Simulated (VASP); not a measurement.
Runs of VASP 6.6.1 on LiH. The structure is that of space group P6_3/mmc (No. 194), or close to it. The cells are those of the table. 

| task | level | cell | k mesh | cutoff (eV) | smearing | grid for exact exchange (PRECFOCK) | share of exact exchange | screening parameter | gap on the mesh (eV) |
| --- | --- | --- | --- | --- | --- | --- | --- | --- | --- |
| single point | HSE06 | a = 3.256, b = 3.256, c = 4.068 Å, angles 90.0, 90.0, 120.0°, 4 atoms | 6 × 6 × 4 | 520 | gaussian 0.01 eV | Normal | 0.25 | 0.2079 1/Å | 2.73 |
| single point | HSE06 | a = 3.244, b = 3.244, c = 4.053 Å, angles 90.0, 90.0, 120.0°, 4 atoms | 6 × 6 × 4 | 520 | fermi-dirac 0.02 eV | Normal | 0.25 | 0.2079 1/Å | 2.71 |
| dielectric tensor | PBE | a = 3.256, b = 3.256, c = 4.068 Å, angles 90.0, 90.0, 120.0°, 4 atoms | 9 × 9 × 6 | 520 | gaussian 0.01 eV | - | - | - | (a) |
| relaxation of cell and atoms | r2SCAN | relaxed from a = 3.256, b = 3.256, c = 4.072 Å, angles 90.0, 90.0, 120.0°, 4 atoms | 12 × 12 × 6 | 600 | fermi-dirac 0.02 eV | - | - | - | 2.26 |

Alike in all rows: potentials or basis VASP PAW PBE potentials, release 64 (Li_sv, H); no spin polarisation.

**Question.** Fill in the values left out.

**Answer.** (a) 1.83.

Caveats: the structure was generated, so it needn't be the stable form of LiH.

A k mesh can miss the band edges.

Cost: 4 timed runs behind this (inputs of 4 atoms) needed 10 to 16 min of wall time each, on one MPI rank of virtual AMD Turin. Of these: r2SCAN cell relaxation, 10 min; HSE06 single point (2 runs), 14 to 16 min each. Launch command: `mpirun -np 1 vasp_std > vasp.out`. The times give a sense of scale, and aren't a controlled comparison. The hosts were shared with other jobs, which can slow a run.
